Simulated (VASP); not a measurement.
# HgTe (Cmcm) in VASP: single point with r2SCAN

Aim: the single point of HgTe with r2SCAN.

Program: VASP 6.6.1. These are calculated values, not measurements. Logs are shortened: lines on timing, memory, paths and dates and some standing lists are left out, and cuts for length are marked.

### Step 1. The cell of the first run

The structure is orthorhombic, space group Cmcm (No. 63). The conventional cell has a = 5.985 Å, b = 6.934 Å, c = 5.798 Å, α = 90.00°, β = 90.00°, γ = 90.00°. Within 4.0 Å of Hg (site symmetry m2m) lie 6 Te at 3.02 to 3.87 Å and 2 Hg at 3.63 Å. Within 4.0 Å of Te (site symmetry m2m) lie 6 Hg at 3.02 to 3.87 Å.

### Step 2. Single point, r2SCAN

The input, POSCAR:

```
HgTe
1.0
    2.9925180000     -3.4669290000      0.0000000000
    2.9925180000      3.4669290000      0.0000000000
    0.0000000000      0.0000000000      5.7981570000
Hg Te
2 2
Direct
    0.3430500004      0.6569499996      0.7500000000
    0.6569499996      0.3430500004      0.2500000000
    0.7848089995      0.2151910005      0.7500000000
    0.2151910005      0.7848089995      0.2500000000
```

The input, INCAR.step1:

```
  PREC = Accurate
  ENCUT = 550
  ISMEAR = -1
  SIGMA = 0.05
  LREAL = F
  LASPH = T
  NELM = 120
  NBANDS = 26
  GGA = PE
  ALGO = Normal
  EDIFF = 1E-5
  LWAVE = T
  LCHARG = F
  GGA_COMPAT = F
```

The input, INCAR.step2:

```
  PREC = Accurate
  ENCUT = 550
  EDIFF = 1E-6
  ISMEAR = -1
  SIGMA = 0.05
  LREAL = F
  LASPH = T
  NELM = 120
  ALGO = Normal
  ISIF = 2
  LWAVE = F
  LCHARG = F
  METAGGA = R2SCAN
  LMIXTAU = T
  NBANDS = 26
  ISTART = 1
  GGA_COMPAT = F
```

The input, KPOINTS:

```
regular mesh
0
Gamma
  3 3 3
```

Potentials or basis: VASP PAW PBE potentials, release 64 (Hg, Te).

Run with:

```
$ cat potpaw_PBE.64/Hg/POTCAR potpaw_PBE.64/Te/POTCAR > POTCAR
$ cp INCAR.step1 INCAR
$ mpirun -np 1 vasp_std > vasp.out
$ cp INCAR.step2 INCAR
$ mpirun -np 1 vasp_std > vasp.out
```

OUTCAR:

```text
PREC = Accurate
   ENCUT = 550
   EDIFF = 1E-6
   ISMEAR = -1
   LREAL = F
   LASPH = T
   NELM = 120
   ISIF = 2
   METAGGA = R2SCAN
   ISTART = 1

 ion  position               nearest neighbor table
   1  0.343  0.657  0.750-   3 3.02   3 3.02   4 3.03   4 3.03   3 3.06   2 3.63   2 3.63
   2  0.657  0.343  0.250-   4 3.02   4 3.02   3 3.03   3 3.03   4 3.06   1 3.63   1 3.63
   3  0.785  0.215  0.750-   1 3.02   1 3.02   2 3.03   2 3.03   1 3.06
   4  0.215  0.785  0.250-   2 3.02   2 3.02   1 3.03   1 3.03   2 3.06

  LATTYP: Found a base centered orthorhombic cell.
 ALAT       =     5.9850360000
 B/A-ratio  =     1.1585323798
 C/A-ratio  =     0.9687756264

  Lattice vectors:

 A1 = (   2.9925180000,  -3.4669290000,   0.0000000000)
 A2 = (   2.9925180000,   3.4669290000,   0.0000000000)
 A3 = (   0.0000000000,   0.0000000000,   5.7981570000)

Analysis of symmetry for initial positions (statically):
=====================================================================
 Subroutine PRICEL returns:
 Original cell was already a primitive cell.

 Routine SETGRP: Setting up the symmetry group for a
 base centered orthorhombic supercell.

 Subroutine GETGRP returns: Found  8 space group operations
 (whereof  4 operations were pure point group operations)
 out of a pool of  8 trial point group operations.

The static configuration has the point symmetry C_2h.
 The point group associated with its full space group is D_2h.

Analysis of symmetry for dynamics (positions and initial velocities):
=====================================================================
 Subroutine PRICEL returns:
 Original cell was already a primitive cell.

 Routine SETGRP: Setting up the symmetry group for a
 base centered orthorhombic supercell.

 Subroutine GETGRP returns: Found  8 space group operations
 (whereof  4 operations were pure point group operations)
 out of a pool of  8 trial point group operations.

The dynamic configuration has the point symmetry C_2h.
 The point group associated with its full space group is D_2h.

 Subroutine INISYM returns: Found  8 space group operations
 (whereof  4 operations are pure point group operations),
 and found     1 'primitive' translations

----------------------------------------------------------------------------------------

                                     Primitive cell

  volume of cell :     120.3100

  direct lattice vectors                    reciprocal lattice vectors
     2.992518000 -3.466929000  0.000000000     0.167083373 -0.144219856  0.000000000
     2.992518000  3.466929000  0.000000000     0.167083373  0.144219856  0.000000000
     0.000000000  0.000000000  5.798157000     0.000000000  0.000000000  0.172468596

  length of vectors
     4.579821030  4.579821030  5.798157000     0.220717512  0.220717512  0.172468596

  position of ions in fractional coordinates (direct lattice)
     0.343050000  0.656950000  0.750000000
     0.656950000  0.343050000  0.250000000
     0.784809000  0.215191000  0.750000000
     0.215191000  0.784809000  0.250000000

  ion indices of the primitive-cell ions
   primitive index   ion index
                 1           1
                 2           2
                 3           3
                 4           4

----------------------------------------------------------------------------------------

 KPOINTS: regular mesh

Automatic generation of k-mesh.
 Grid dimensions read from file:
 generate k-points for:    3    3    3

 Generating k-lattice:

  Cartesian coordinates                     Fractional coordinates (reciprocal lattice)
     0.055694458 -0.048073285  0.000000000     0.333333333  0.000000000  0.000000000
     0.055694458  0.048073285  0.000000000     0.000000000  0.333333333  0.000000000
     0.000000000  0.000000000  0.057489532     0.000000000  0.000000000  0.333333333

  Length of vectors
     0.073572504  0.073572504  0.057489532

  Shift w.r.t. Gamma in fractional coordinates (k-lattice)
     0.000000000  0.000000000  0.000000000

 Subroutine IBZKPT returns following result:
 ===========================================

 Found      8 irreducible k-points:

 Following reciprocal coordinates:
            Coordinates               Weight
  0.000000  0.000000  0.000000      1.000000
  0.333333  0.000000  0.000000      4.000000
  0.333333  0.333333  0.000000      2.000000
 -0.333333  0.333333  0.000000      2.000000
  0.000000  0.000000  0.333333      2.000000
  0.333333  0.000000  0.333333      8.000000
  0.333333  0.333333  0.333333      4.000000
 -0.333333  0.333333  0.333333      4.000000
   k-points           NKPTS =      8   k-points in BZ     NKDIM =      8   number of bands    NBANDS=     26
   number of dos      NEDOS =    301   number of ions     NIONS =      4
   total plane-waves  NPLWV =  62208
   dimension x,y,z NGX =    36 NGY =   36 NGZ =   48
   dimension x,y,z NGXF=    72 NGYF=   72 NGZF=   96
   ions per type =               2   2
   NGX,Y,Z   is equivalent  to a cutoff of  13.07, 13.07, 13.76 a.u.
   NGXF,Y,Z  is equivalent  to a cutoff of  26.14, 26.14, 27.53 a.u.
 SYSTEM =  unknown system
   PREC   = accura    normal or accurate (medium, high low for compatibility)
   ISTART =      1    job   : 0-new  1-cont  2-samecut
   ICHARG =      0    charge: 1-file 2-atom 10-const
   ISPIN  =      1    spin polarized calculation?
   LNONCOLLINEAR =      F non collinear calculations
   LSORBIT =      F    spin-orbit coupling
   LASPH  =      T    aspherical Exc in radial PAW
   ENCUT  =  550.0 eV  40.42 Ry    6.36 a.u.   8.76  8.76 11.09*2*pi/ulx,y,z
   NELM   =    120;   NELMIN=  2; NELMDL=  0     # of ELM steps
   EDIFF  = 0.1E-05   stopping-criterion for ELM
   LREAL  =      F    real-space projection
   EDIFFG = 0.1E-04   stopping-criterion for IOM
   NSW    =      0    number of steps for IOM
   IBRION =     -1    ionic relax: 0-MD 1-quasi-New 2-CG
   NFREE  =      0    steps in history (QN), initial steepest desc. (CG)
   ISIF   =      2    stress and relaxation
   ISYM   =      2    0-nonsym 1-usesym 2-fastsym
   POTIM  = 0.5000    time-step for ionic-motion
   TEBEG  =    0.0;   TEEND  =   0.0 temperature during run
   PSTRESS=    0.0 pullay stress
   NELECT =      36.0000    total number of electrons
   NUPDOWN=      -1.0000    fix difference up-down
   EMIN   =  10.00;   EMAX   =-10.00  energy-range for DOS
   EFERMI =   0.00;   METHOD = LEGACY
   ISMEAR =    -1;   SIGMA  =   0.05  broadening in eV -4-tet -1-fermi 0-gaus
   EFERMI_NEDOS =   21; number of points for ismear=-14 and -15
   IALGO  =     38    algorithm
   IMIX   =      4    mixing-type and parameters
     AMIX     =   0.40;   BMIX     =  1.00
     AMIX_MAG =   1.60;   BMIX_MAG =  1.00
  volume/ion in A,a.u.               =      30.08       202.97
  Fermi-wavevector in a.u.,A,eV,Ry     =   1.094986  2.069223 16.313299  1.198994
  Thomas-Fermi vector in A             =   2.231301
   LORBIT       =      0    0 simple, 1 ext, 2 COOP (PROOUT), +10 PAW based schemes
   METAGGA = R2SCAN    functional components
   LHFCALC =     F    Hartree Fock is set to
   AEXX    =    0.0000 exact exchange contribution
   IVDW    =     0    specifies the selected vdW correction
   LEPSILON=     F    determine dielectric tensor
   LRPA    =     F    only Hartree local field effects (RPA)
 non-spin polarized calculation
  energy-cutoff  :      550.00
  volume of cell :      120.31
 maximum number of plane-waves:      3546
   NGX = 17   NGY = 17   NGZ = 23

 number of electron      36.0000001 magnetization

 Free energy of the ion-electron system (eV)
  ---------------------------------------------------
  ext. energy  EPLUGINS =         0.00000000
  ---------------------------------------------------
  free energy    TOTEN  =      -149.56354064 eV

  energy without entropy =     -149.54525869  energy(sigma->0) =     -149.55439966

 E-fermi :   3.7193     XC(G=0): -10.0994

 val. band max:        3.6797204350   @ k =   0.3333   0.3333   0.0000
 cond. band min:       3.8328751226   @ k =   0.3333   0.0000   0.3333
 fundamental gap:      0.1531546876
 Fermi energy:         3.7192508613

 k-point     1 :       0.0000    0.0000    0.0000
  band No.  band energies     occupation
      1      -8.5662      2.00000
      2      -7.4319      2.00000
      3      -3.4376      2.00000
      4      -3.3365      2.00000
      5      -3.3187      2.00000
      6      -3.2528      2.00000
[... 18 lines left out ...]
     25      11.0935      0.00000
     26      11.3966      0.00000

 k-point     2 :       0.3333    0.0000    0.0000
  band No.  band energies     occupation
      1      -8.0833      2.00000
      2      -7.4373      2.00000
      3      -3.5938      2.00000
      4      -3.4688      2.00000
      5      -3.3661      2.00000
      6      -3.2982      2.00000
[... 18 lines left out ...]
     25      10.8180      0.00000
     26      11.0314      0.00000

 k-point     3 :       0.3333    0.3333    0.0000
  band No.  band energies     occupation
      1      -7.6948      2.00000
      2      -7.5941      2.00000
      3      -3.4265      2.00000
      4      -3.4192      2.00000
      5      -3.4036      2.00000
      6      -3.2538      2.00000
[... 18 lines left out ...]
     25      10.8557      0.00000
     26      11.2732      0.00000

 k-point     4 :      -0.3333    0.3333    0.0000
  band No.  band energies     occupation
      1      -8.0061      2.00000
      2      -7.4802      2.00000
      3      -3.4097      2.00000
      4      -3.3349      2.00000
      5      -3.3155      2.00000
      6      -3.2020      2.00000
[... 18 lines left out ...]
     25      11.0723      0.00000
     26      12.5982      0.00000

 k-point     5 :       0.0000    0.0000    0.3333
  band No.  band energies     occupation
      1      -8.2351      2.00000
      2      -7.6387      2.00000
      3      -3.5581      2.00000
      4      -3.3419      2.00000
      5      -3.3415      2.00000
      6      -3.3376      2.00000
[... 18 lines left out ...]
     25      10.0893      0.00000
     26      11.4968      0.00000

 k-point     6 :       0.3333    0.0000    0.3333
  band No.  band energies     occupation
      1      -7.8209      2.00000
      2      -7.4708      2.00000
      3      -3.6425      2.00000
      4      -3.5581      2.00000
      5      -3.4777      2.00000
      6      -3.3314      2.00000
[... 18 lines left out ...]
     25       9.8787      0.00000
     26      11.2001      0.00000

 k-point     7 :       0.3333    0.3333    0.3333
  band No.  band energies     occupation
      1      -7.5409      2.00000
      2      -7.4916      2.00000
      3      -3.5604      2.00000
      4      -3.5176      2.00000
      5      -3.4219      2.00000
      6      -3.3933      2.00000
[... 18 lines left out ...]
     25      11.2790      0.00000
     26      11.5754      0.00000

 k-point     8 :      -0.3333    0.3333    0.3333
  band No.  band energies     occupation
      1      -7.7810      2.00000
      2      -7.4948      2.00000
      3      -3.5845      2.00000
      4      -3.4334      2.00000
      5      -3.3019      2.00000
      6      -3.2767      2.00000
[... 18 lines left out ...]
     25      11.1972      0.00000
     26      11.4989      0.00000

------------------------ aborting loop because EDIFF is reached ----------------------------------------

  FORCE on cell =-STRESS in cart. coord.  units (eV):
  Direction    XX          YY          ZZ          XY          YZ          ZX
  --------------------------------------------------------------------------------------
  -------------------------------------------------------------------------------------
  Total       -0.7595092     -0.3266585     -1.2643631      0.0000000      0.0000000      0.0000000
  in kB      -10.1144427     -4.3501361    -16.8376207      0.0000000      0.0000000      0.0000000
  external PRESSURE =     -10.4340665 kB  Pullay stress =       0.0000000 kB

 VOLUME and BASIS-vectors are now :
 -----------------------------------------------------------------------------
  energy-cutoff  :      550.00
  volume of cell :      120.31
      direct lattice vectors                 reciprocal lattice vectors
     2.992518000 -3.466929000  0.000000000     0.167083373 -0.144219856  0.000000000
     2.992518000  3.466929000  0.000000000     0.167083373  0.144219856  0.000000000
     0.000000000  0.000000000  5.798157000     0.000000000  0.000000000  0.172468596

 POSITION                                       TOTAL-FORCE (eV/Angst)
 -----------------------------------------------------------------------------------
      2.99252      1.08827      4.34862         0.000000      0.070615      0.000000
      2.99252     -1.08827      1.44954         0.000000     -0.070615      0.000000
      2.99252     -1.97483      4.34862         0.000000     -0.082385      0.000000
      2.99252      1.97483      1.44954         0.000000      0.082385      0.000000
 -----------------------------------------------------------------------------------
    total drift:                                0.000000      0.000000     -0.000000

  FREE ENERGIE OF THE ION-ELECTRON SYSTEM (eV)
  ---------------------------------------------------
  free  energy   TOTEN  =      -149.5635406368 eV

  energy  without entropy=     -149.5452586888  energy(sigma->0) =     -149.55439966
```

Wall time 1.7 min (1 thread of Intel Xeon 8481C, shared host); peak memory 0.27 GiB.

What came out:

```yaml
Free_energy: -149.5635 eV
Pressure: -1.0 GPa
Largest_force: 0.082 eV/Å
Band_gap_on_the_k_mesh: zero (bands 18 and 19 overlap by 1.04 eV)
```

Forces on the atoms (eV/Å):
```
Hg   0.000  0.071  0.000
Hg   0.000 -0.071  0.000
Te   0.000 -0.082  0.000
Te   0.000  0.082  0.000
```

Stress tensor (GPa, compression positive):
```
-1.01  0.00  0.00
 0.00 -0.44  0.00
 0.00  0.00 -1.68
```

Levels at points of the mesh, in eV from the Fermi level:
| k point | band 14 | band 15 | band 16 | band 17 | band 18 | band 19 | band 20 | band 21 | band 22 | band 23 |
| --- | --- | --- | --- | --- | --- | --- | --- | --- | --- | --- |
| (0.00, 0.00, 0.00) | -2.65 | -2.60 | -2.60 | -1.11 | -0.48 | -0.27 | -0.19 | 4.43 | 5.50 | 6.58 |

Caveat: the k points lie up to 0.46 Å⁻¹ apart, too coarse for converged energies and pressures of a metal; the PAW data sets were made with another functional, which shifts forces and pressure a little; spin-orbit coupling is left out, which moves the levels of the heavy elements.

The gap in the log of VASP goes by the Fermi energy; the results here count the filled bands.